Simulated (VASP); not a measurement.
# TaN (P-6m2) in VASP: a series of runs

Runs on TaN. Level: r2SCAN. Tasks: single point.

Program: VASP 6.6.1. These are calculated values, not measurements. Logs are shortened: lines on timing, memory, paths and dates and some standing lists are left out, and cuts for length are marked.

**1. The cell of the first run**

It takes space group P-6m2 (No. 187, hexagonal). Conventional cell: a = 2.873 Å, b = 2.873 Å, c = 2.833 Å, α = 90.00°, β = 90.00°, γ = 120.00°. Ta (site symmetry -6m2) has 6 N at 2.18 Å and 8 Ta at 2.83 to 2.87 Å within 2.9 Å. Within 2.9 Å of N (site symmetry -6m2) lie 6 Ta at 2.18 Å and 8 N at 2.83 to 2.87 Å.

**2. Single point, r2SCAN (10.12 Å³/atom)**

POSCAR reads:

```
TaN
1.0
    2.8726309067      0.0000000000      0.0000000000
   -1.4363154533      2.4877713409      0.0000000000
    0.0000000000      0.0000000000      2.8327900864
Ta N
1 1
Direct
    0.3333333333      0.6666666667      0.5000000000
    0.0000000000      0.0000000000      0.0000000000
```

INCAR.step1 reads:

```
PREC = Accurate
ENCUT = 520
ISMEAR = 0
SIGMA = 0.1
LREAL = F
LASPH = T
NELM = 60
NBANDS = 15
GGA = PE
ALGO = Normal
EDIFF = 1E-4
LWAVE = T
LCHARG = F
```

INCAR.step2 reads:

```
PREC = Accurate
ENCUT = 520
EDIFF = 1E-6
ISMEAR = 0
SIGMA = 0.1
LREAL = F
LASPH = T
NELM = 60
ALGO = Normal
ISIF = 2
LWAVE = F
LCHARG = T
METAGGA = R2SCAN
LMIXTAU = T
LELF = T
LVHAR = T
NBANDS = 15
ISTART = 1
```

KPOINTS reads:

```
regular mesh
0
Gamma
  18 18 14
```

Potentials or basis: VASP PAW PBE potentials, release 64 (Ta_pv, N).

Run with:

```bash
> cat potpaw_PBE.64/Ta_pv/POTCAR potpaw_PBE.64/N/POTCAR > POTCAR
> cp INCAR.step1 INCAR
> mpirun -np 1 vasp_std > vasp.out
> cp INCAR.step2 INCAR
> mpirun -np 1 vasp_std > vasp.out
```

OUTCAR:

```text
PREC = Accurate
   ENCUT = 520
   EDIFF = 1E-6
   ISMEAR = 0
   LREAL = F
   LASPH = T
   NELM = 60
   ISIF = 2
   METAGGA = R2SCAN
   ISTART = 1

 ion  position               nearest neighbor table
   1  0.333  0.667  0.500-   2 2.18   2 2.18   2 2.18   2 2.18   2 2.18   2 2.18
   2  0.000  0.000  0.000-   1 2.18   1 2.18   1 2.18   1 2.18   1 2.18   1 2.18

  LATTYP: Found a hexagonal cell.
 ALAT       =     2.8726309067
 C/A-ratio  =     0.9861308948

  Lattice vectors:

 A1 = (   2.8726309067,   0.0000000000,   0.0000000000)
 A2 = (  -1.4363154533,   2.4877713409,   0.0000000000)
 A3 = (   0.0000000000,   0.0000000000,   2.8327900864)

Analysis of symmetry for initial positions (statically):
=====================================================================
 Subroutine PRICEL returns:
 Original cell was already a primitive cell.

 Routine SETGRP: Setting up the symmetry group for a
 hexagonal supercell.

 Subroutine GETGRP returns: Found 12 space group operations
 (whereof 12 operations were pure point group operations)
 out of a pool of 24 trial point group operations.

The static configuration has the point symmetry D_3h.

Analysis of symmetry for dynamics (positions and initial velocities):
=====================================================================
 Subroutine PRICEL returns:
 Original cell was already a primitive cell.

 Routine SETGRP: Setting up the symmetry group for a
 hexagonal supercell.

 Subroutine GETGRP returns: Found 12 space group operations
 (whereof 12 operations were pure point group operations)
 out of a pool of 24 trial point group operations.

The dynamic configuration has the point symmetry D_3h.

 Subroutine INISYM returns: Found 12 space group operations
 (whereof 12 operations are pure point group operations),
 and found     1 'primitive' translations

----------------------------------------------------------------------------------------

                                     Primitive cell

  volume of cell :      20.2444

  direct lattice vectors                    reciprocal lattice vectors
     2.872630907  0.000000000  0.000000000     0.348112943  0.200983102  0.000000000
    -1.436315453  2.487771341  0.000000000     0.000000000  0.401966203  0.000000000
     0.000000000  0.000000000  2.832790086     0.000000000  0.000000000  0.353008860

  length of vectors
     2.872630907  2.872630907  2.832790086     0.401966203  0.401966203  0.353008860

  position of ions in fractional coordinates (direct lattice)
     0.333333333  0.666666667  0.500000000
     0.000000000  0.000000000  0.000000000

  ion indices of the primitive-cell ions
   primitive index   ion index
                 1           1
                 2           2

----------------------------------------------------------------------------------------

 KPOINTS: regular mesh

Automatic generation of k-mesh.
 Grid dimensions read from file:
 generate k-points for:   18   18   14

 Generating k-lattice:

  Cartesian coordinates                     Fractional coordinates (reciprocal lattice)
     0.019339608  0.011165728  0.000000000     0.055555556  0.000000000  0.000000000
     0.000000000  0.022331456  0.000000000     0.000000000  0.055555556  0.000000000
     0.000000000  0.000000000  0.025214919     0.000000000  0.000000000  0.071428571

  Length of vectors
     0.022331456  0.022331456  0.025214919

  Shift w.r.t. Gamma in fractional coordinates (k-lattice)
     0.000000000  0.000000000  0.000000000

 Subroutine IBZKPT returns following result:
 ===========================================

 Found    296 irreducible k-points:

 Following reciprocal coordinates:
            Coordinates               Weight
  0.000000  0.000000  0.000000      1.000000
  0.055556  0.000000  0.000000      6.000000
  0.111111  0.000000  0.000000      6.000000
  0.166667 -0.000000  0.000000      6.000000
  0.222222 -0.000000  0.000000      6.000000
  0.277778  0.000000  0.000000      6.000000
[... 16 lines left out ...]
  0.333333  0.111111  0.000000     12.000000
  0.388889  0.111111  0.000000     12.000000
 [... further k-points ...]
   k-points           NKPTS =    296   k-points in BZ     NKDIM =    296   number of bands    NBANDS=     15
   number of dos      NEDOS =    301   number of ions     NIONS =      2
   total plane-waves  NPLWV =  13824
   dimension x,y,z NGX =    24 NGY =   24 NGZ =   24
   dimension x,y,z NGXF=    48 NGYF=   48 NGZF=   48
   ions per type =               1   1
   NGX,Y,Z   is equivalent  to a cutoff of  13.89, 13.89, 14.08 a.u.
   NGXF,Y,Z  is equivalent  to a cutoff of  27.78, 27.78, 28.17 a.u.
 SYSTEM =  unknown system
   PREC   = accura    normal or accurate (medium, high low for compatibility)
   ISTART =      1    job   : 0-new  1-cont  2-samecut
   ICHARG =      0    charge: 1-file 2-atom 10-const
   ISPIN  =      1    spin polarized calculation?
   LNONCOLLINEAR =      F non collinear calculations
   LSORBIT =      F    spin-orbit coupling
   LASPH  =      T    aspherical Exc in radial PAW
   ENCUT  =  520.0 eV  38.22 Ry    6.18 a.u.   5.34  5.34  5.27*2*pi/ulx,y,z
   NELM   =     60;   NELMIN=  2; NELMDL=  0     # of ELM steps
   EDIFF  = 0.1E-05   stopping-criterion for ELM
   LREAL  =      F    real-space projection
   EDIFFG = 0.1E-04   stopping-criterion for IOM
   NSW    =      0    number of steps for IOM
   IBRION =     -1    ionic relax: 0-MD 1-quasi-New 2-CG
   NFREE  =      0    steps in history (QN), initial steepest desc. (CG)
   ISIF   =      2    stress and relaxation
   ISYM   =      2    0-nonsym 1-usesym 2-fastsym
   POTIM  = 0.5000    time-step for ionic-motion
   TEBEG  =    0.0;   TEEND  =   0.0 temperature during run
   PSTRESS=    0.0 pullay stress
   NELECT =      16.0000    total number of electrons
   NUPDOWN=      -1.0000    fix difference up-down
   EMIN   =  10.00;   EMAX   =-10.00  energy-range for DOS
   EFERMI =   0.00;   METHOD = LEGACY
   ISMEAR =     0;   SIGMA  =   0.10  broadening in eV -4-tet -1-fermi 0-gaus
   EFERMI_NEDOS =   21; number of points for ismear=-14 and -15
   IALGO  =     38    algorithm
   IMIX   =      4    mixing-type and parameters
     AMIX     =   0.40;   BMIX     =  1.00
     AMIX_MAG =   1.60;   BMIX_MAG =  1.00
  volume/ion in A,a.u.               =      10.12        68.31
  Fermi-wavevector in a.u.,A,eV,Ry     =   1.513607  2.860303 31.171051  2.291008
  Thomas-Fermi vector in A             =   2.623376
   LORBIT       =      0    0 simple, 1 ext, 2 COOP (PROOUT), +10 PAW based schemes
   METAGGA = R2SCAN    functional components
   LHFCALC =     F    Hartree Fock is set to
   AEXX    =    0.0000 exact exchange contribution
   IVDW    =     0    specifies the selected vdW correction
   LEPSILON=     F    determine dielectric tensor
   LRPA    =     F    only Hartree local field effects (RPA)
 non-spin polarized calculation
 Gauss-broadening in eV      SIGMA  =   0.10
  energy-cutoff  :      520.00
  volume of cell :       20.24
 maximum number of plane-waves:       574
 NGX is ok and might be reduce to    24

 number of electron      15.9999999 magnetization

 Free energy of the ion-electron system (eV)
  ---------------------------------------------------
  ext. energy  EPLUGINS =         0.00000000
  ---------------------------------------------------
  free energy    TOTEN  =       -60.28251229 eV

  energy without entropy =      -60.28227854  energy(sigma->0) =      -60.28239542

 E-fermi :   8.8705     XC(G=0): -14.7441

 val. band max:        8.8324367776   @ k =   0.0000   0.0000   0.4286
 cond. band min:       8.8980547776   @ k =   0.0556   0.0000   0.5000
 fundamental gap:      0.0656180000
 Fermi energy:         8.8705292227

 k-point     1 :       0.0000    0.0000    0.0000
  band No.  band energies     occupation
      1     -27.0819      2.00000
      2     -26.7638      2.00000
      3     -26.7638      2.00000
      4     -10.4084      2.00000
      5       3.8028      2.00000
      6       3.8028      2.00000
      7       4.1745      2.00000
      8       5.6326      2.00000
      9      11.9136      0.00000
     10      12.9197      0.00000
     11      12.9197      0.00000
     12      13.4769      0.00000
     13      13.4769      0.00000
     14      19.7695      0.00000
     15      23.4205      0.00000

 k-point     2 :       0.0556    0.0000    0.0000
  band No.  band energies     occupation
      1     -27.0762      2.00000
      2     -26.8088      2.00000
      3     -26.7731      2.00000
      4     -10.3345      2.00000
      5       3.5893      2.00000
      6       3.8591      2.00000
      7       4.2819      2.00000
      8       5.5257      2.00000
      9      12.1818      0.00000
     10      12.7617      0.00000
     11      12.9293      0.00000
     12      13.4382      0.00000
     13      13.5763      0.00000
     14      19.7694      0.00000
     15      23.3954      0.00000

 k-point     3 :       0.1111    0.0000    0.0000
  band No.  band energies     occupation
      1     -27.0598      2.00000
      2     -26.9367      2.00000
      3     -26.7998      2.00000
      4     -10.1222      2.00000
      5       3.0732      2.00000
      6       4.0192      2.00000
      7       4.5453      2.00000
      8       5.2345      2.00000
      9      12.3420      0.00000
     10      12.8983      0.00000
     11      12.9683      0.00000
     12      13.3283      0.00000
     13      13.8350      0.00000
     14      19.7694      0.00000
     15      23.3344      0.00000
[... 343 lines left out ...]
 k-point    23 :       0.3333    0.1111    0.0000
  band No.  band energies     occupation
      1     -27.9356      2.00000
      2     -27.1246      2.00000
      3     -26.9062      2.00000
      4      -8.0744      2.00000
      5       0.3214      2.00000
      6       3.2723      2.00000
      7       4.3538      2.00000
      8       6.2489      2.00000
      9      11.6011      0.00000
     10      11.6967      0.00000
     11      14.4021      0.00000
     12      15.6705      0.00000
     13      17.7954      0.00000
     14      19.7688      0.00000
     15      23.7544      0.00000

 k-point    24 :       0.3889    0.1111    0.0000
  band No.  band energies     occupation
      1     -28.0283      2.00000
      2     -27.1580      2.00000
      3     -26.8903      2.00000
      4      -7.8479      2.00000
      5       0.1283      2.00000
      6       3.1152      2.00000
      7       4.2160      2.00000
      8       6.3102      2.00000
      9      11.5407      0.00000
     10      12.3580      0.00000
     11      14.1024      0.00000
     12      15.7538      0.00000
     13      18.7018      0.00000
     14      19.7674      0.00000
     15      22.7556      0.00000

 [... further k-points ...]
[... 5 lines left out ...]
  --------------------------------------------------------------------------------------
  -------------------------------------------------------------------------------------
  Total        3.4549156      3.4549156      3.4911550      0.0000000     -0.0000000     -0.0000000
  in kB      273.4282207    273.4282207    276.2962774      0.0000000     -0.0000000     -0.0000000
  external PRESSURE =     274.3842396 kB  Pullay stress =       0.0000000 kB

 VOLUME and BASIS-vectors are now :
 -----------------------------------------------------------------------------
  energy-cutoff  :      520.00
  volume of cell :       20.24
      direct lattice vectors                 reciprocal lattice vectors
     2.872630907  0.000000000  0.000000000     0.348112943  0.200983102  0.000000000
    -1.436315453  2.487771341  0.000000000     0.000000000  0.401966203  0.000000000
     0.000000000  0.000000000  2.832790086     0.000000000  0.000000000  0.353008860

 POSITION                                       TOTAL-FORCE (eV/Angst)
 -----------------------------------------------------------------------------------
     -0.00000      1.65851      1.41640         0.000000      0.000000      0.000000
      0.00000      0.00000      0.00000        -0.000000      0.000000      0.000000
 -----------------------------------------------------------------------------------
    total drift:                                0.000001     -0.000000     -0.000000

  FREE ENERGIE OF THE ION-ELECTRON SYSTEM (eV)
  ---------------------------------------------------
  free  energy   TOTEN  =       -60.2825122904 eV

  energy  without entropy=      -60.2822785413  energy(sigma->0) =      -60.28239542
```

It took 4 min on 1 thread of Intel Xeon Platinum 8375C at 2.90GHz (Ice Lake), shared host; peak memory 0.22 GiB.

Results:

| Item | Value |
| --- | --- |
| Free energy | -60.2825 eV |
| Pressure | 27.4 GPa |
| Band gap on the k mesh | zero (bands 8 and 9 overlap by 0.28 eV) |

Caveat: the cell stands under pressure; the PAW data sets were made with another functional, which shifts forces and pressure a little; spin-orbit coupling is left out, which moves the levels of the heavy elements.

**3. Single point, r2SCAN (10.45 Å³/atom)**

This run uses another cell than the first one, of 10.45 Å³/atom.

POSCAR reads:

```
TaN
1.0
    2.9047354435      0.0000000000      0.0000000000
   -1.4523677217      2.5155746854      0.0000000000
    0.0000000000      0.0000000000      2.8589381768
Ta N
1 1
Direct
    0.3333333333      0.6666666667      0.5000000000
    0.0000000000      0.0000000000      0.0000000000
```

INCAR.step1 reads:

```
PREC     = Accurate       # precision mode
ENCUT    = 520            # plane-wave cutoff, eV
ISMEAR   = 0              # smearing method
SIGMA    = 0.1            # smearing width, eV
LREAL    = F              # projectors in reciprocal space
LASPH    = T              # aspherical terms in the spheres
NELM     = 100            # most SCF steps
NBANDS   = 15             # bands
GGA      = PE             # functional
ALGO     = Normal         # electronic algorithm
EDIFF    = 1E-4           # SCF threshold, eV
LWAVE    = T              # write WAVECAR
LCHARG   = F              # write CHGCAR
```

INCAR.step2 reads:

```
PREC     = Accurate       # precision mode
ENCUT    = 520            # plane-wave cutoff, eV
EDIFF    = 1E-7           # SCF threshold, eV
ISMEAR   = 0              # smearing method
SIGMA    = 0.1            # smearing width, eV
LREAL    = F              # projectors in reciprocal space
LASPH    = T              # aspherical terms in the spheres
NELM     = 100            # most SCF steps
ALGO     = Normal         # electronic algorithm
ISIF     = 2              # what is computed and relaxed
LWAVE    = F              # write WAVECAR
LCHARG   = F              # write CHGCAR
METAGGA  = R2SCAN         # meta-GGA
LMIXTAU  = T            
NBANDS   = 15             # bands
ISTART   = 1
```

KPOINTS reads:

```
Automatic mesh
0
Gamma
  18 18 14
```

Potentials or basis: VASP PAW PBE potentials, release 64 (Ta_pv, N).

Run with:

```bash
> cat potpaw_PBE.64/Ta_pv/POTCAR potpaw_PBE.64/N/POTCAR > POTCAR
> cp INCAR.step1 INCAR
> mpirun -np 1 vasp_std > vasp.out
> cp INCAR.step2 INCAR
> mpirun -np 1 vasp_std > vasp.out
```

Run time: 3.9 min. Hardware: 1 thread of Intel Xeon Platinum 8375C at 2.90GHz (Ice Lake), shared host; peak memory 0.22 GiB.

The run converged. Its results:

| Quantity | Value |
| --- | --- |
| Free energy | -60.3650 eV |
| Pressure | 13.5 GPa |
| Band gap on the k mesh | zero (bands 8 and 9 overlap by 0.26 eV) |

Stress tensor (GPa, compression positive):
```
13.41  0.00  0.00
 0.00 13.41  0.00
 0.00  0.00 13.67
```

Levels at points of the mesh, in eV from the Fermi level:
| k point | band 4 | band 5 | band 6 | band 7 | band 8 | band 9 | band 10 | band 11 | band 12 | band 13 |
| --- | --- | --- | --- | --- | --- | --- | --- | --- | --- | --- |
| (0.00, 0.00, 0.00) | -19.04 | -4.94 | -4.94 | -4.54 | -3.20 | 2.77 | 3.90 | 3.90 | 4.41 | 4.41 |
| (0.50, 0.00, 0.00) | -16.64 | -8.78 | -5.64 | -3.74 | -3.45 | 3.34 | 4.38 | 5.72 | 5.73 | 8.21 |
| (0.00, 0.00, 0.50) | -16.23 | -9.91 | -4.06 | -4.06 | -0.09 | -0.09 | 2.44 | 3.75 | 3.75 | 9.20 |
| (0.50, 0.00, 0.50) | -17.03 | -7.81 | -6.58 | -6.10 | -0.45 | 4.71 | 5.76 | 6.38 | 7.79 | 10.73 |

Caveat: the cell stands under pressure; the PAW data sets were made with another functional, which shifts forces and pressure a little; spin-orbit coupling is left out, which moves the levels of the heavy elements.

**4. Single point, r2SCAN**

This run uses another cell than the first one, of 10.77 Å³/atom.

POSCAR reads:

```
TaN
1.0
    2.9361544054      0.0000000000      0.0000000000
   -1.4680772027      2.5427843046      0.0000000000
    0.0000000000      0.0000000000      2.8846187166
Ta N
1 1
Direct
    0.3333333333      0.6666666667      0.5000000000
    0.0000000000      0.0000000000      0.0000000000
```

INCAR.step1 reads:

```
SYSTEM = TaN
PREC     = Accurate       ! precision mode
ENCUT    = 520            ! plane-wave cutoff, eV
ISMEAR   = 0              ! smearing method
SIGMA    = 0.1            ! smearing width, eV
LREAL    = .FALSE.        ! projectors in reciprocal space
LASPH    = .TRUE.         ! aspherical terms in the spheres
NELM     = 100            ! most SCF steps
NBANDS   = 15             ! bands
GGA      = PE             ! functional
ALGO     = Normal         ! electronic algorithm
EDIFF    = 1E-4           ! SCF threshold, eV
LWAVE    = .TRUE.         ! write WAVECAR
LCHARG   = .FALSE.        ! write CHGCAR
```

INCAR.step2 reads:

```
SYSTEM = TaN
PREC     = Accurate       ! precision mode
ENCUT    = 520            ! plane-wave cutoff, eV
EDIFF    = 1E-6           ! SCF threshold, eV
ISMEAR   = 0              ! smearing method
SIGMA    = 0.1            ! smearing width, eV
LREAL    = .FALSE.        ! projectors in reciprocal space
LASPH    = .TRUE.         ! aspherical terms in the spheres
NELM     = 100            ! most SCF steps
ALGO     = Normal         ! electronic algorithm
ISIF     = 2              ! what is computed and relaxed
LWAVE    = .FALSE.        ! write WAVECAR
LCHARG   = .FALSE.        ! write CHGCAR
METAGGA  = R2SCAN         ! meta-GGA
LMIXTAU  = .TRUE.       
NBANDS   = 15             ! bands
ISTART   = 1
```

KPOINTS reads:

```
regular mesh
0
G
  18 18 14
  0 0 0
```

Run with:

```bash
> cat potpaw_PBE.64/Ta_pv/POTCAR potpaw_PBE.64/N/POTCAR > POTCAR
> cp INCAR.step1 INCAR
> mpirun -np 1 vasp_std > vasp.out
> cp INCAR.step2 INCAR
> mpirun -np 1 vasp_std > vasp.out
```

Run time: 3.8 min. Hardware: 1 thread of Intel Xeon Platinum 8375C at 2.90GHz (Ice Lake), shared host; peak memory 0.22 GiB.

The run converged. Its results:

```yaml
Free_energy: -60.3955 eV
Pressure: 1.6 GPa
Band_gap_on_the_k_mesh: zero (bands 8 and 9 overlap by 0.25 eV)
```

Stress tensor (GPa, compression positive):
```
1.53 0.00 0.00
0.00 1.53 0.00
0.00 0.00 1.75
```

Levels at points of the mesh, in eV from the Fermi level:
```tsv
k point	band 5	band 6	band 7	band 8	band 9	band 10	band 11	band 12
(0.00, 0.00, 0.00)	-4.82	-4.82	-4.40	-3.15	2.51	3.75	3.75	4.23
(0.50, 0.00, 0.00)	-8.61	-5.47	-3.61	-3.40	3.22	4.17	5.47	5.55
(0.00, 0.00, 0.50)	-9.73	-3.96	-3.96	-0.08	-0.08	2.37	3.63	3.63
(0.50, 0.00, 0.50)	-7.64	-6.46	-5.94	-0.52	4.48	5.50	6.11	7.48
```

Caveat: the PAW data sets were made with another functional, which shifts forces and pressure a little; spin-orbit coupling is left out, which moves the levels of the heavy elements.

(Part 1 of 2 ends here.)

The gap in the log of VASP goes by the Fermi energy; the results here count the filled bands.